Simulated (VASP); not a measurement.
Pt, 2 atoms in the cell. It takes space group P2_1/m (No. 11, monoclinic). Conventional cell: a = 2.631 Å, b = 4.707 Å, c = 2.727 Å, α = 90.00°, β = 116.52°, γ = 90.00°. Pt (site symmetry m) has 12 Pt at 2.63 to 2.86 Å within 3.5 Å.  This cell differs from its parent crystal: engineering shear strain xy -0.0800, normal strain along z +0.0000.

| Quantity | Value |
| --- | --- |
| Program | VASP 6.6.1 |
| Task | single point |
| Functional | PBEsol |
| Potentials or basis | VASP PAW PBE potentials, release 64 (Pt) |
| Cutoff | 520 eV |
| k mesh | 18 × 18 × 10 |
| Occupations | gaussian, width 0.15 eV |
| Spin | no spin polarisation |
| Dipole correction | no |
| Further INCAR settings | ALGO = Fast; EDIFF = 1e-06; NBANDS = 17 |

Potentials or basis: VASP PAW PBE potentials, release 64 (Pt).

The run is started by

```bash
$ cat potpaw_PBE.64/Pt/POTCAR > POTCAR
$ mpirun -np 1 vasp_std > vasp.out
```

Hardware: 1 thread of Intel(R) Xeon(R) 6975P-C (Granite Rapids), on a shared host.

How long does it take, and how much memory?

Run time: 2.9 min on 1 thread of Intel(R) Xeon(R) 6975P-C (Granite Rapids) (shared host), peak memory 0.49 GiB. Counts: scf iterations 13, k points 984.
